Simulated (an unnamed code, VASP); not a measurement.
# Two plane-wave programs on ZnS

```
Zn S
1.0
     3.78159    0.00000    0.00000
     0.00000    6.20895    0.00000
     0.00000    0.00000   25.91651
Zn S
8 8
Direct
  0.00000 0.99456 0.28939
  0.50000 0.49456 0.33151
  0.50000 0.99456 0.41576
  0.00000 0.49456 0.45788
  0.00000 0.99456 0.54212
  0.50000 0.49456 0.58424
  0.50000 0.99456 0.66849
  0.00000 0.49456 0.71061
  0.00000 0.62044 0.28939
  0.50000 0.12044 0.33151
  0.50000 0.62044 0.41576
  0.00000 0.12044 0.45788
  0.00000 0.62044 0.54212
  0.50000 0.12044 0.58424
  0.50000 0.62044 0.66849
  0.00000 0.12044 0.71061
```

Alike in both runs: task relaxation of the atoms; functional PBEsol; k mesh 7 × 5 × 1; occupations gaussian, width 0.05 eV; no spin polarisation.

|  | VASP | unnamed code |
| --- | --- | --- |
| version | VASP 6.6.1 | unnamed code |
| potentials or method | VASP PAW PBE potentials, release 64 (Zn, S) | scalar-relativistic, plane waves, PAW |
| plane-wave cutoff (eV) | 520 | 420 |
| valence electrons in the cell | 144 | 144 |

```csv
,VASP,unnamed code,unnamed code less VASP
"gap on the k mesh at the Fermi level, each at its own relaxed structure (eV)",2.23,2.23,-0.004
```

VASP's potentials were made for PBE, not for PBEsol.

Run times:

- unnamed code: 188 s of wall time on 2 threads of an Intel Xeon Platinum 8488C (Sapphire Rapids), started by `dft run input.yaml --threads 2 --pin off --max-ram 5120MiB --backend cpu --events-out ev --progress --plain --runs-dir out`.

Each run was timed once on a host shared with other jobs, which can slow it. The unnamed code's time covers its whole relaxation, of 6 steps. The unnamed code was a development build. These times show the scale of the cost.
